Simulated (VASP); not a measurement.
# AlRu (Pm-3m) in VASP: a series of runs

Runs on AlRu. Level: PBE. Tasks: single point.

Everything below comes from runs of VASP 6.6.1. Logs are shortened: lines on timing, memory, paths and dates and some standing lists are left out, and cuts for length are marked.

**1. The cell of the first run**

The structure is cubic, space group Pm-3m (No. 221). Conventional cell: a = 3.003 Å, b = 3.003 Å, c = 3.003 Å, α = 90.00°, β = 90.00°, γ = 90.00°. Within 3.4 Å of Al (site symmetry m-3m) lie 8 Ru at 2.60 Å and 6 Al at 3.00 Å. Within 3.4 Å of Ru (site symmetry m-3m) lie 8 Al at 2.60 Å and 6 Ru at 3.00 Å.

**2. Single point, PBE**

INCAR reads:

```
PREC = Accurate
ENCUT = 500
EDIFF = 1E-6
ISMEAR = 1
SIGMA = 0.1
LREAL = False
LASPH = True
NELM = 120
ALGO = Normal
ISIF = 2
LWAVE = False
LCHARG = False
GGA = PE
NBANDS = 16
GGA_COMPAT = False
```

KPOINTS reads:

```
Automatic mesh
0
Gamma
  13 13 13
```

POSCAR reads:

```
AlRu
1.0
    3.0034414113      0.0000000000      0.0000000000
    0.0000000000      3.0034414113      0.0000000000
    0.0000000000      0.0000000000      3.0034414113
Al Ru
1 1
Direct
    0.0000000000      0.0000000000      0.0000000000
    0.5000000000      0.5000000000      0.5000000000
```

Potentials or basis: VASP PAW PBE potentials, release 64 (Al, Ru_pv).

Started as:

```bash
> cat potpaw_PBE.64/Al/POTCAR potpaw_PBE.64/Ru_pv/POTCAR > POTCAR
> mpirun -np 1 vasp_std > vasp.out
```

OUTCAR:

```text
PREC = Accurate
   ENCUT = 500
   EDIFF = 1E-6
   ISMEAR = 1
   LREAL = False
   LASPH = True
   NELM = 120
   ISIF = 2
   GGA = PE

 ion  position               nearest neighbor table
   1  0.000  0.000  0.000-   2 2.60   2 2.60   2 2.60   2 2.60   2 2.60   2 2.60   2 2.60   2 2.60

   2  0.500  0.500  0.500-   1 2.60   1 2.60   1 2.60   1 2.60   1 2.60   1 2.60   1 2.60   1 2.60

  LATTYP: Found a simple cubic cell.
 ALAT       =     3.0034414113

  Lattice vectors:

 A1 = (   3.0034414113,   0.0000000000,   0.0000000000)
 A2 = (   0.0000000000,   3.0034414113,   0.0000000000)
 A3 = (   0.0000000000,   0.0000000000,   3.0034414113)

Analysis of symmetry for initial positions (statically):
=====================================================================
 Subroutine PRICEL returns:
 Original cell was already a primitive cell.

 Routine SETGRP: Setting up the symmetry group for a
 simple cubic supercell.

 Subroutine GETGRP returns: Found 48 space group operations
 (whereof 48 operations were pure point group operations)
 out of a pool of 48 trial point group operations.

The static configuration has the point symmetry O_h .

Analysis of symmetry for dynamics (positions and initial velocities):
=====================================================================
 Subroutine PRICEL returns:
 Original cell was already a primitive cell.

 Routine SETGRP: Setting up the symmetry group for a
 simple cubic supercell.

 Subroutine GETGRP returns: Found 48 space group operations
 (whereof 48 operations were pure point group operations)
 out of a pool of 48 trial point group operations.

The dynamic configuration has the point symmetry O_h .

 Subroutine INISYM returns: Found 48 space group operations
 (whereof 48 operations are pure point group operations),
 and found     1 'primitive' translations

----------------------------------------------------------------------------------------

                                     Primitive cell

  volume of cell :      27.0930

  direct lattice vectors                    reciprocal lattice vectors
     3.003441411  0.000000000  0.000000000     0.332951392  0.000000000  0.000000000
     0.000000000  3.003441411  0.000000000     0.000000000  0.332951392  0.000000000
     0.000000000  0.000000000  3.003441411     0.000000000  0.000000000  0.332951392

  length of vectors
     3.003441411  3.003441411  3.003441411     0.332951392  0.332951392  0.332951392

  position of ions in fractional coordinates (direct lattice)
     0.000000000  0.000000000  0.000000000
     0.500000000  0.500000000  0.500000000

  ion indices of the primitive-cell ions
   primitive index   ion index
                 1           1
                 2           2

----------------------------------------------------------------------------------------

 KPOINTS: Automatic mesh

Automatic generation of k-mesh.
 Grid dimensions read from file:
 generate k-points for:   13   13   13

 Generating k-lattice:

  Cartesian coordinates                     Fractional coordinates (reciprocal lattice)
     0.025611646  0.000000000  0.000000000     0.076923077  0.000000000  0.000000000
     0.000000000  0.025611646  0.000000000     0.000000000  0.076923077  0.000000000
     0.000000000  0.000000000  0.025611646     0.000000000  0.000000000  0.076923077

  Length of vectors
     0.025611646  0.025611646  0.025611646

  Shift w.r.t. Gamma in fractional coordinates (k-lattice)
     0.000000000  0.000000000  0.000000000

 Subroutine IBZKPT returns following result:
 ===========================================

 Found     84 irreducible k-points:

 Following reciprocal coordinates:
            Coordinates               Weight
  0.000000  0.000000  0.000000      1.000000
  0.076923  0.000000  0.000000      6.000000
  0.153846  0.000000  0.000000      6.000000
  0.230769  0.000000  0.000000      6.000000
  0.307692  0.000000  0.000000      6.000000
  0.384615  0.000000  0.000000      6.000000
[... 16 lines left out ...]
  0.307692  0.307692  0.000000     12.000000
  0.384615  0.307692  0.000000     24.000000
 [... further k-points ...]
   k-points           NKPTS =     84   k-points in BZ     NKDIM =     84   number of bands    NBANDS=     16
   number of dos      NEDOS =    301   number of ions     NIONS =      2
   total plane-waves  NPLWV =  13824
   dimension x,y,z NGX =    24 NGY =   24 NGZ =   24
   dimension x,y,z NGXF=    48 NGYF=   48 NGZF=   48
   ions per type =               1   1
   NGX,Y,Z   is equivalent  to a cutoff of  13.28, 13.28, 13.28 a.u.
   NGXF,Y,Z  is equivalent  to a cutoff of  26.57, 26.57, 26.57 a.u.
 SYSTEM =  unknown system
   PREC   = accura    normal or accurate (medium, high low for compatibility)
   ISTART =      0    job   : 0-new  1-cont  2-samecut
   ICHARG =      2    charge: 1-file 2-atom 10-const
   ISPIN  =      1    spin polarized calculation?
   LNONCOLLINEAR =      F non collinear calculations
   LSORBIT =      F    spin-orbit coupling
   LASPH  =      T    aspherical Exc in radial PAW
   ENCUT  =  500.0 eV  36.75 Ry    6.06 a.u.   5.48  5.48  5.48*2*pi/ulx,y,z
   NELM   =    120;   NELMIN=  2; NELMDL= -5     # of ELM steps
   EDIFF  = 0.1E-05   stopping-criterion for ELM
   LREAL  =      F    real-space projection
   EDIFFG = 0.1E-04   stopping-criterion for IOM
   NSW    =      0    number of steps for IOM
   IBRION =     -1    ionic relax: 0-MD 1-quasi-New 2-CG
   NFREE  =      0    steps in history (QN), initial steepest desc. (CG)
   ISIF   =      2    stress and relaxation
   ISYM   =      2    0-nonsym 1-usesym 2-fastsym
   POTIM  = 0.5000    time-step for ionic-motion
   TEBEG  =    0.0;   TEEND  =   0.0 temperature during run
   PSTRESS=    0.0 pullay stress
   NELECT =      17.0000    total number of electrons
   NUPDOWN=      -1.0000    fix difference up-down
   EMIN   =  10.00;   EMAX   =-10.00  energy-range for DOS
   EFERMI =   0.00;   METHOD = LEGACY
   ISMEAR =     1;   SIGMA  =   0.10  broadening in eV -4-tet -1-fermi 0-gaus
   EFERMI_NEDOS =   21; number of points for ismear=-14 and -15
   IALGO  =     38    algorithm
   IMIX   =      4    mixing-type and parameters
     AMIX     =   0.40;   BMIX     =  1.00
     AMIX_MAG =   1.60;   BMIX_MAG =  1.00
  volume/ion in A,a.u.               =      13.55        91.42
  Fermi-wavevector in a.u.,A,eV,Ry     =   1.401539  2.648525 26.726096  1.964313
  Thomas-Fermi vector in A             =   2.524391
   LORBIT       =      0    0 simple, 1 ext, 2 COOP (PROOUT), +10 PAW based schemes
   GGA     = PE    functional components
   LHFCALC =     F    Hartree Fock is set to
   AEXX    =    0.0000 exact exchange contribution
   IVDW    =     0    specifies the selected vdW correction
   LEPSILON=     F    determine dielectric tensor
   LRPA    =     F    only Hartree local field effects (RPA)
 non-spin polarized calculation
 Methfessel and Paxton  Order N= 1 SIGMA  =   0.10
  energy-cutoff  :      500.00
  volume of cell :       27.09
 maximum number of plane-waves:       715
 NGX is ok and might be reduce to    24

 number of electron      16.9999996 magnetization

 Free energy of the ion-electron system (eV)
  ---------------------------------------------------
  ext. energy  EPLUGINS =         0.00000000
  ---------------------------------------------------
  free energy    TOTEN  =       -14.26303631 eV

  energy without entropy =      -14.26382319  energy(sigma->0) =      -14.26329861

 E-fermi :  10.5849     XC(G=0): -12.5046

 val. band max:       10.5711506451   @ k =   0.4615   0.1538   0.0000
 cond. band min:      10.5886889360   @ k =   0.2308   0.0769   0.0769
 fundamental gap:      0.0175382908
 Fermi energy:        10.5849164540

 k-point     1 :       0.0000    0.0000    0.0000
  band No.  band energies     occupation
      1     -31.2021      2.00000
      2     -31.2021      2.00000
      3     -31.2021      2.00000
      4       0.9450      2.00000
      5       7.0526      2.00000
      6       7.0526      2.00000
[... 8 lines left out ...]
     15      22.6951      0.00000
     16      25.4344      0.00000

 k-point     2 :       0.0769    0.0000    0.0000
  band No.  band energies     occupation
      1     -31.2137      2.00000
      2     -31.2012      2.00000
      3     -31.2012      2.00000
      4       1.0575      2.00000
      5       7.0904      2.00000
      6       7.0919      2.00000
[... 8 lines left out ...]
     15      22.6953      0.00000
     16      25.7941      0.00000

 k-point     3 :       0.1538    0.0000    0.0000
  band No.  band energies     occupation
      1     -31.2458      2.00000
      2     -31.1985      2.00000
      3     -31.1985      2.00000
      4       1.3894      2.00000
      5       7.1664      2.00000
      6       7.2040      2.00000
[... 8 lines left out ...]
     15      22.7007      0.00000
     16      26.9334      0.00000

 k-point     4 :       0.2308    0.0000    0.0000
  band No.  band energies     occupation
      1     -31.2907      2.00000
      2     -31.1946      2.00000
      3     -31.1946      2.00000
      4       1.9237      2.00000
      5       7.1616      2.00000
      6       7.3704      2.00000
[... 8 lines left out ...]
     15      23.1447      0.00000
     16      27.2614      0.00000

 k-point     5 :       0.3077    0.0000    0.0000
  band No.  band energies     occupation
      1     -31.3381      2.00000
      2     -31.1906      2.00000
      3     -31.1906      2.00000
      4       2.6342      2.00000
      5       6.9009      2.00000
      6       7.5593      2.00000
[... 8 lines left out ...]
     15      23.4746      0.00000
     16      25.8424      0.00000

 k-point     6 :       0.3846    0.0000    0.0000
  band No.  band energies     occupation
      1     -31.3772      2.00000
      2     -31.1872      2.00000
      3     -31.1872      2.00000
      4       3.4848      2.00000
      5       6.2911      2.00000
      6       7.7271      2.00000
[... 8 lines left out ...]
     15      23.6641      0.00000
     16      24.4927      0.00000

 k-point     7 :       0.4615    0.0000    0.0000
  band No.  band energies     occupation
      1     -31.3991      2.00000
      2     -31.1853      2.00000
      3     -31.1853      2.00000
      4       4.4169      2.00000
      5       5.4353      2.00000
      6       7.8270      2.00000
[... 8 lines left out ...]
     15      23.3702      0.00000
     16      23.3702      0.00000

 k-point     8 :       0.0769    0.0769    0.0000
  band No.  band energies     occupation
      1     -31.2132      2.00000
      2     -31.2122      2.00000
      3     -31.2002      2.00000
      4       1.1691      2.00000
      5       7.1283      2.00000
      6       7.1336      2.00000
[... 8 lines left out ...]
     15      22.6954      0.00000
     16      26.1145      0.00000

 k-point     9 :       0.1538    0.0769    0.0000
  band No.  band energies     occupation
      1     -31.2447      2.00000
      2     -31.2099      2.00000
      3     -31.1975      2.00000
      4       1.4979      2.00000
      5       7.2104      2.00000
      6       7.2454      2.00000
[... 8 lines left out ...]
     15      22.8289      0.00000
     16      27.1278      0.00000
[... 172 lines left out ...]
 k-point    19 :       0.2308    0.2308    0.0000
  band No.  band energies     occupation
      1     -31.2839      2.00000
      2     -31.2793      2.00000
      3     -31.1871      2.00000
      4       2.8017      2.00000
      5       7.2709      2.00000
      6       7.7565      2.00000
[... 8 lines left out ...]
     15      24.6915      0.00000
     16      25.5314      0.00000

 k-point    20 :       0.3077    0.2308    0.0000
  band No.  band energies     occupation
      1     -31.3283      2.00000
      2     -31.2766      2.00000
      3     -31.1830      2.00000
      4       3.4125      2.00000
      5       6.9951      2.00000
      6       7.9754      2.00000
[... 8 lines left out ...]
     15      23.5970      0.00000
     16      25.4076      0.00000

 k-point    21 :       0.3846    0.2308    0.0000
  band No.  band energies     occupation
      1     -31.3665      2.00000
      2     -31.2726      2.00000
      3     -31.1796      2.00000
      4       4.1035      2.00000
      5       6.4862      2.00000
      6       8.1800      2.00000
[... 8 lines left out ...]
     15      22.6970      0.00000
     16      24.5435      0.00000

 k-point    22 :       0.4615    0.2308    0.0000
  band No.  band energies     occupation
      1     -31.3881      2.00000
      2     -31.2703      2.00000
      3     -31.1777      2.00000
      4       4.7500      2.00000
      5       5.9241      2.00000
      6       8.3310      2.00000
[... 8 lines left out ...]
     15      22.6966      0.00000
     16      23.9066      0.00000

 k-point    23 :       0.3077    0.3077    0.0000
  band No.  band energies     occupation
      1     -31.3248      2.00000
      2     -31.3208      2.00000
      3     -31.1789      2.00000
      4       3.9065      2.00000
      5       6.8573      2.00000
      6       8.2465      2.00000
[... 8 lines left out ...]
     15      23.1488      0.00000
     16      25.2235      0.00000

 k-point    24 :       0.3846    0.3077    0.0000
  band No.  band energies     occupation
      1     -31.3608      2.00000
      2     -31.3183      2.00000
      3     -31.1755      2.00000
      4       4.3899      2.00000
      5       6.6429      2.00000
      6       8.4829      2.00000
[... 8 lines left out ...]
     15      22.7716      0.00000
     16      25.1987      0.00000

 [... further k-points ...]
[... 5 lines left out ...]
  --------------------------------------------------------------------------------------
  -------------------------------------------------------------------------------------
  Total       -0.0014995     -0.0014995     -0.0014995      0.0000000      0.0000000     -0.0000000
  in kB       -0.0886762     -0.0886762     -0.0886762      0.0000000      0.0000000     -0.0000000
  external PRESSURE =      -0.0886762 kB  Pullay stress =       0.0000000 kB

 VOLUME and BASIS-vectors are now :
 -----------------------------------------------------------------------------
  energy-cutoff  :      500.00
  volume of cell :       27.09
      direct lattice vectors                 reciprocal lattice vectors
     3.003441411  0.000000000  0.000000000     0.332951392  0.000000000  0.000000000
     0.000000000  3.003441411  0.000000000     0.000000000  0.332951392  0.000000000
     0.000000000  0.000000000  3.003441411     0.000000000  0.000000000  0.332951392

 POSITION                                       TOTAL-FORCE (eV/Angst)
 -----------------------------------------------------------------------------------
      0.00000      0.00000      0.00000         0.000000      0.000000      0.000000
      1.50172      1.50172      1.50172         0.000000      0.000000      0.000000
 -----------------------------------------------------------------------------------
    total drift:                                0.000000     -0.000000     -0.000000

  FREE ENERGIE OF THE ION-ELECTRON SYSTEM (eV)
  ---------------------------------------------------
  free  energy   TOTEN  =       -14.2630363137 eV

  energy  without entropy=      -14.2638231937  energy(sigma->0) =      -14.26329861
```

It used 17 s of CPU time on 1 thread of Intel(R) Xeon(R) Processor (Emerald Rapids), with other jobs on the host.

What came out:

```yaml
Free_energy: -14.2630 eV
Pressure: 0.0 GPa
Band_gap_on_the_k_mesh: zero (an odd number of electrons rules out a gap without spin polarisation)
```

Levels at points of the mesh, in eV from the Fermi level:
```tsv
k point	band 7	band 8	band 9	band 10	band 11	band 12
(0.00, 0.00, 0.00)	0.15	0.15	0.15	5.99	5.99	5.99
```

(Continued in part 2 of 2.)

The gap in the log of VASP goes by the Fermi energy; the results here count the filled bands.